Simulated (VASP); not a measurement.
# WS2 (P6_3/mmc) in VASP: a series of runs

WS2 is run at these levels: RPBE, PBE+U; tasks: single point.

Everything below comes from runs of VASP 6.6.1. Logs are shortened: lines on timing, memory, paths and dates and some standing lists are left out, and cuts for length are marked.

### 1 The cell of the first run

It takes space group P6_3/mmc (No. 194, hexagonal). The conventional cell has a = 3.222 Å, b = 3.222 Å, c = 12.664 Å, α = 90.00°, β = 90.00°, γ = 120.00°. Within 3.3 Å of W (site symmetry -6m2) lie 6 S at 2.44 Å and 6 W at 3.22 Å. Within 3.3 Å of S (site symmetry 3m) lie 3 W at 2.44 Å and 7 S at 3.17 to 3.22 Å.

### 2 Single point, RPBE

File INCAR:

```
PREC = Accurate ; ENCUT = 520
EDIFF = 1E-6 ; ISMEAR = -1
SIGMA = 0.05 ; LREAL = F
LASPH = T ; NELM = 60
ALGO = Normal ; ISIF = 2
LWAVE = F ; LCHARG = F
GGA = RP ; NBANDS = 35
```

File KPOINTS:

```
regular mesh
0
Gamma
  10 10 3
```

File POSCAR:

```
WS2
1.0
    3.2218469041      0.0000000000      0.0000000000
   -1.6109234521      2.7902012661      0.0000000000
    0.0000000000      0.0000000000     12.6644925478
W S
2 4
Direct
    0.6666666667      0.3333333333      0.7500000000
    0.3333333333      0.6666666667      0.2500000000
    0.6666666667      0.3333333333      0.3750000000
    0.3333333333      0.6666666667      0.8750000000
    0.6666666667      0.3333333333      0.1250000000
    0.3333333333      0.6666666667      0.6250000000
```

Potentials or basis: VASP PAW PBE potentials, release 64 (W_sv, S).

Run with:

```console
$ cat potpaw_PBE.64/W_sv/POTCAR potpaw_PBE.64/S/POTCAR > POTCAR
$ mpirun -np 1 vasp_std > vasp.out
```

OUTCAR:

```text
PREC = Accurate
   ENCUT = 520
   EDIFF = 1E-6
   ISMEAR = -1
   LREAL = F
   LASPH = T
   NELM = 60
   ISIF = 2
   GGA = RP

 ion  position               nearest neighbor table
   1  0.667  0.333  0.750-   4 2.44   6 2.44   4 2.44   6 2.44   4 2.44   6 2.44
   2  0.333  0.667  0.250-   3 2.44   5 2.44   3 2.44   5 2.44   3 2.44   5 2.44
   3  0.667  0.333  0.375-   2 2.44   2 2.44   2 2.44
   4  0.333  0.667  0.875-   1 2.44   1 2.44   1 2.44
   5  0.667  0.333  0.125-   2 2.44   2 2.44   2 2.44
   6  0.333  0.667  0.625-   1 2.44   1 2.44   1 2.44

  LATTYP: Found a hexagonal cell.
 ALAT       =     3.2218469041
 C/A-ratio  =     3.9308176101

  Lattice vectors:

 A1 = (   3.2218469041,   0.0000000000,   0.0000000000)
 A2 = (  -1.6109234521,   2.7902012661,   0.0000000000)
 A3 = (   0.0000000000,   0.0000000000,  12.6644925478)

Analysis of symmetry for initial positions (statically):
=====================================================================
 Subroutine PRICEL returns:
 Original cell was already a primitive cell.

 Routine SETGRP: Setting up the symmetry group for a
 hexagonal supercell.

 Subroutine GETGRP returns: Found 24 space group operations
 (whereof 12 operations were pure point group operations)
 out of a pool of 24 trial point group operations.

The static configuration has the point symmetry D_3d.
 The point group associated with its full space group is D_6h.

Analysis of symmetry for dynamics (positions and initial velocities):
=====================================================================
 Subroutine PRICEL returns:
 Original cell was already a primitive cell.

 Routine SETGRP: Setting up the symmetry group for a
 hexagonal supercell.

 Subroutine GETGRP returns: Found 24 space group operations
 (whereof 12 operations were pure point group operations)
 out of a pool of 24 trial point group operations.

The dynamic configuration has the point symmetry D_3d.
 The point group associated with its full space group is D_6h.

 Subroutine INISYM returns: Found 24 space group operations
 (whereof 12 operations are pure point group operations),
 and found     1 'primitive' translations

----------------------------------------------------------------------------------------

                                     Primitive cell

  volume of cell :     113.8487

  direct lattice vectors                    reciprocal lattice vectors
     3.221846904  0.000000000  0.000000000     0.310380980  0.179198542  0.000000000
    -1.610923452  2.790201266  0.000000000     0.000000000  0.358397085  0.000000000
     0.000000000  0.000000000 12.664492548     0.000000000  0.000000000  0.078960921

  length of vectors
     3.221846904  3.221846904 12.664492548     0.358397085  0.358397085  0.078960921

  position of ions in fractional coordinates (direct lattice)
     0.666666667  0.333333333  0.750000000
     0.333333333  0.666666667  0.250000000
     0.666666667  0.333333333  0.375000000
     0.333333333  0.666666667  0.875000000
     0.666666667  0.333333333  0.125000000
     0.333333333  0.666666667  0.625000000

  ion indices of the primitive-cell ions
   primitive index   ion index
                 1           1
                 2           2
                 3           3
                 4           4
                 5           5
                 6           6

----------------------------------------------------------------------------------------

 KPOINTS: regular mesh

Automatic generation of k-mesh.
 Grid dimensions read from file:
 generate k-points for:   10   10    3

 Generating k-lattice:

  Cartesian coordinates                     Fractional coordinates (reciprocal lattice)
     0.031038098  0.017919854  0.000000000     0.100000000  0.000000000  0.000000000
     0.000000000  0.035839708  0.000000000     0.000000000  0.100000000  0.000000000
     0.000000000  0.000000000  0.026320307     0.000000000  0.000000000  0.333333333

  Length of vectors
     0.035839708  0.035839708  0.026320307

  Shift w.r.t. Gamma in fractional coordinates (k-lattice)
     0.000000000  0.000000000  0.000000000

 Subroutine IBZKPT returns following result:
 ===========================================

 Found     28 irreducible k-points:

 Following reciprocal coordinates:
            Coordinates               Weight
  0.000000  0.000000  0.000000      1.000000
  0.100000  0.000000  0.000000      6.000000
  0.200000  0.000000  0.000000      6.000000
  0.300000  0.000000  0.000000      6.000000
  0.400000  0.000000  0.000000      6.000000
  0.500000  0.000000  0.000000      3.000000
[... 16 lines left out ...]
  0.300000  0.100000  0.333333     24.000000
  0.400000  0.100000  0.333333     24.000000
 [... further k-points ...]
   k-points           NKPTS =     28   k-points in BZ     NKDIM =     28   number of bands    NBANDS=     35
   number of dos      NEDOS =    301   number of ions     NIONS =      6
   total plane-waves  NPLWV =  55296
   dimension x,y,z NGX =    24 NGY =   24 NGZ =   96
   dimension x,y,z NGXF=    48 NGYF=   48 NGZF=  192
   ions per type =               2   4
   NGX,Y,Z   is equivalent  to a cutoff of  12.38, 12.38, 12.60 a.u.
   NGXF,Y,Z  is equivalent  to a cutoff of  24.77, 24.77, 25.20 a.u.
 SYSTEM =  unknown system
   PREC   = accura    normal or accurate (medium, high low for compatibility)
   ISTART =      0    job   : 0-new  1-cont  2-samecut
   ICHARG =      2    charge: 1-file 2-atom 10-const
   ISPIN  =      1    spin polarized calculation?
   LNONCOLLINEAR =      F non collinear calculations
   LSORBIT =      F    spin-orbit coupling
   LASPH  =      T    aspherical Exc in radial PAW
   ENCUT  =  520.0 eV  38.22 Ry    6.18 a.u.   5.99  5.99 23.55*2*pi/ulx,y,z
   NELM   =     60;   NELMIN=  2; NELMDL= -5     # of ELM steps
   EDIFF  = 0.1E-05   stopping-criterion for ELM
   LREAL  =      F    real-space projection
   EDIFFG = 0.1E-04   stopping-criterion for IOM
   NSW    =      0    number of steps for IOM
   IBRION =     -1    ionic relax: 0-MD 1-quasi-New 2-CG
   NFREE  =      0    steps in history (QN), initial steepest desc. (CG)
   ISIF   =      2    stress and relaxation
   ISYM   =      2    0-nonsym 1-usesym 2-fastsym
   POTIM  = 0.5000    time-step for ionic-motion
   TEBEG  =    0.0;   TEEND  =   0.0 temperature during run
   PSTRESS=    0.0 pullay stress
   NELECT =      52.0000    total number of electrons
   NUPDOWN=      -1.0000    fix difference up-down
   EMIN   =  10.00;   EMAX   =-10.00  energy-range for DOS
   EFERMI =   0.00;   METHOD = LEGACY
   ISMEAR =    -1;   SIGMA  =   0.05  broadening in eV -4-tet -1-fermi 0-gaus
   EFERMI_NEDOS =   21; number of points for ismear=-14 and -15
   IALGO  =     38    algorithm
   IMIX   =      4    mixing-type and parameters
     AMIX     =   0.40;   BMIX     =  1.00
     AMIX_MAG =   1.60;   BMIX_MAG =  1.00
  volume/ion in A,a.u.               =      18.97       128.05
  Fermi-wavevector in a.u.,A,eV,Ry     =   1.260762  2.382495 21.626753  1.589522
  Thomas-Fermi vector in A             =   2.394256
   LORBIT       =      0    0 simple, 1 ext, 2 COOP (PROOUT), +10 PAW based schemes
   GGA     = RP    functional components
   LHFCALC =     F    Hartree Fock is set to
   AEXX    =    0.0000 exact exchange contribution
   IVDW    =     0    specifies the selected vdW correction
   LEPSILON=     F    determine dielectric tensor
   LRPA    =     F    only Hartree local field effects (RPA)
 non-spin polarized calculation
  energy-cutoff  :      520.00
  volume of cell :      113.85
 maximum number of plane-waves:      3101
 NGX is ok and might be reduce to    24

 number of electron      52.0000012 magnetization

 Free energy of the ion-electron system (eV)
  ---------------------------------------------------
  ext. energy  EPLUGINS =         0.00000000
  ---------------------------------------------------
  free energy    TOTEN  =       -44.78837967 eV

  energy without entropy =      -44.78837945  energy(sigma->0) =      -44.78837956

 E-fermi :   7.2438     XC(G=0): -10.4190

 val. band max:        6.7006826160   @ k =   0.0000   0.0000   0.0000
 cond. band min:       7.9164891362   @ k =   0.2000   0.2000   0.0000
 fundamental gap:      1.2158065202
 Fermi energy:         7.2437505576

 k-point     1 :       0.0000    0.0000    0.0000
  band No.  band energies     occupation
      1     -67.9906      2.00000
      2     -67.9905      2.00000
      3     -32.1783      2.00000
      4     -32.1783      2.00000
      5     -32.0666      2.00000
      6     -32.0666      2.00000
[... 27 lines left out ...]
     34       9.0963      0.00000
     35      11.2271      0.00000

 k-point     2 :       0.1000    0.0000    0.0000
  band No.  band energies     occupation
      1     -67.9893      2.00000
      2     -67.9893      2.00000
      3     -32.1734      2.00000
      4     -32.1734      2.00000
      5     -32.0944      2.00000
      6     -32.0944      2.00000
[... 27 lines left out ...]
     34       9.2191      0.00000
     35      11.9243      0.00000

 k-point     3 :       0.2000    0.0000    0.0000
  band No.  band energies     occupation
      1     -67.9858      2.00000
      2     -67.9858      2.00000
      3     -32.1663      2.00000
      4     -32.1663      2.00000
      5     -32.1605      2.00000
      6     -32.1605      2.00000
[... 27 lines left out ...]
     34       9.8427      0.00000
     35      13.0710      0.00000
[... 723 lines left out ...]
 k-point    23 :       0.3000    0.1000    0.3333
  band No.  band energies     occupation
      1     -67.9793      2.00000
      2     -67.9792      2.00000
      3     -32.2909      2.00000
      4     -32.2909      2.00000
      5     -32.1357      2.00000
      6     -32.1357      2.00000
[... 27 lines left out ...]
     34      10.7596      0.00000
     35      12.6305      0.00000

 k-point    24 :       0.4000    0.1000    0.3333
  band No.  band energies     occupation
      1     -67.9769      2.00000
      2     -67.9769      2.00000
      3     -32.3359      2.00000
      4     -32.3359      2.00000
      5     -32.1494      2.00000
      6     -32.1494      2.00000
[... 27 lines left out ...]
     34      10.6678      0.00000
     35      11.6355      0.00000

 [... further k-points ...]

------------------------ aborting loop because EDIFF is reached ----------------------------------------

  FORCE on cell =-STRESS in cart. coord.  units (eV):
  Direction    XX          YY          ZZ          XY          YZ          ZX
  --------------------------------------------------------------------------------------
  -------------------------------------------------------------------------------------
  Total       -1.1454986     -1.1454986     -0.2149871      0.0000000     -0.0000000     -0.0000000
  in kB      -16.1204411    -16.1204411     -3.0254839      0.0000000     -0.0000000     -0.0000000
  external PRESSURE =     -11.7554553 kB  Pullay stress =       0.0000000 kB

 VOLUME and BASIS-vectors are now :
 -----------------------------------------------------------------------------
  energy-cutoff  :      520.00
  volume of cell :      113.85
      direct lattice vectors                 reciprocal lattice vectors
     3.221846904  0.000000000  0.000000000     0.310380980  0.179198542  0.000000000
    -1.610923452  2.790201266  0.000000000     0.000000000  0.358397085  0.000000000
     0.000000000  0.000000000 12.664492548     0.000000000  0.000000000  0.078960921

 POSITION                                       TOTAL-FORCE (eV/Angst)
 -----------------------------------------------------------------------------------
      1.61092      0.93007      9.49837        -0.000000      0.000000     -0.000000
     -0.00000      1.86013      3.16612         0.000000     -0.000000     -0.000000
      1.61092      0.93007      4.74918        -0.000000      0.000000     -0.453034
     -0.00000      1.86013     11.08143         0.000000     -0.000000     -0.453034
      1.61092      0.93007      1.58306         0.000000      0.000000      0.453034
     -0.00000      1.86013      7.91531         0.000000     -0.000000      0.453034
 -----------------------------------------------------------------------------------
    total drift:                               -0.000000      0.000000     -0.000000

  FREE ENERGIE OF THE ION-ELECTRON SYSTEM (eV)
  ---------------------------------------------------
  free  energy   TOTEN  =       -44.7883796681 eV

  energy  without entropy=      -44.7883794512  energy(sigma->0) =      -44.78837956
```

Run time: 1.8 min. Hardware: 1 thread of Intel Xeon Platinum 8259CL at 2.50GHz (Skylake/Cascade Lake), shared host; peak memory 0.27 GiB.

What came out:

- Free energy: -44.7884 eV
- Pressure: -1.2 GPa
- Largest force: 0.453 eV/Å
- Band gap on the k mesh: 1.22 eV (least direct gap 1.99 eV)

Forces in eV/Å, atoms in the order of the input:
```
W    0.000  0.000  0.000
W    0.000  0.000  0.000
S    0.000  0.000 -0.453
S    0.000  0.000 -0.453
S    0.000  0.000  0.453
S    0.000  0.000  0.453
```

Stress tensor (GPa, compression positive):
```
-1.61  0.00  0.00
 0.00 -1.61  0.00
 0.00  0.00 -0.30
```

Caveat: the PAW data sets were made with another functional, which shifts forces and pressure a little; spin-orbit coupling is left out, which moves the levels of the heavy elements; this functional lacks dispersion, which binds layers or chains, so the pressure and a relaxed spacing across them are unreliable. A k mesh can miss the band edges.

### 3 Single point, PBE+U

This run uses another cell than the first one, of 18.24 Å³/atom.

File INCAR:

```
SYSTEM = WS2
PREC = Accurate
ENCUT = 520
EDIFF = 1E-7
ISMEAR = -1
SIGMA = 0.05
LREAL = .FALSE.
LASPH = .TRUE.
NELM = 150
ALGO = Normal
ISIF = 2
LWAVE = .FALSE.
LCHARG = .TRUE.
LMAXMIX = 4
LDAU = .TRUE.
LDAUTYPE = 2
LDAUL = 2 -1
LDAUU = 1 0
LDAUJ = 0 0
LDAUPRINT = 1
GGA = PE
LELF = .TRUE.
LVHAR = .TRUE.
NBANDS = 35
```

File KPOINTS:

```
Automatic mesh
0
G
  10 10 3
  0 0 0
```

POSCAR, as its differences from that of step 2:

```diff
@@ -2,5 +2,5 @@
 1.0
-    3.2218469041      0.0000000000      0.0000000000
-   -1.6109234521      2.7902012661      0.0000000000
-    0.0000000000      0.0000000000     12.6644925478
+    3.1800000000      0.0000000000      0.0000000000
+   -1.5900000000      2.7539607840      0.0000000000
+    0.0000000000      0.0000000000     12.5000000000
 W S
```

Potentials or basis: VASP PAW PBE potentials, release 64 (W_sv, S).

Run with:

```console
$ cat potpaw_PBE.64/W_sv/POTCAR potpaw_PBE.64/S/POTCAR > POTCAR
$ mpirun -np 1 vasp_std > vasp.out
```

It took 2.3 min on 1 thread of Oxide Virtual Turin-like, shared host; peak memory 0.24 GiB.

Results (log left out):

```
Free energy            : -45.0339 eV
Pressure               : 3.0 GPa
Largest force          : 0.221 eV/Å
Band gap on the k mesh : 1.14 eV (least direct gap 2.08 eV)
```

Forces on the atoms (eV/Å):
```
W    0.000  0.000  0.000
W    0.000  0.000  0.000
S    0.000  0.000  0.221
S    0.000  0.000  0.221
S    0.000  0.000 -0.221
S    0.000  0.000 -0.221
```

Stress tensor (GPa, compression positive):
```
2.37 0.00 0.00
0.00 2.37 0.00
0.00 0.00 4.29
```

Levels at points of the mesh, in eV from the valence-band top:
| k point | band 23 | band 24 | band 25 | band 26 | band 27 | band 28 | band 29 | band 30 |
| --- | --- | --- | --- | --- | --- | --- | --- | --- |
| (0.00, 0.00, 0.00) | -2.24 | -1.59 | -1.08 | 0.00 | 2.26 | 2.26 | 2.27 | 2.27 |
| (0.50, 0.00, 0.00) | -2.03 | -1.87 | -1.68 | -1.52 | 2.24 | 2.28 | 2.58 | 2.80 |

Eigenvalues of the final occupation matrices:
```
    site  spin  trace               eigenvalues
site 1 d     1   1.70  0.33 0.33 0.34 0.34 0.36
site 1 d     2   1.70  0.33 0.33 0.34 0.34 0.36
site 2 d     1   1.70  0.33 0.33 0.34 0.34 0.36
site 2 d     2   1.70  0.33 0.33 0.34 0.34 0.36
```

Caveat: the cell stands under pressure; spin-orbit coupling is left out, which moves the levels of the heavy elements; this functional lacks dispersion, which binds layers or chains, so the pressure and a relaxed spacing across them are unreliable. A k mesh can miss the band edges.
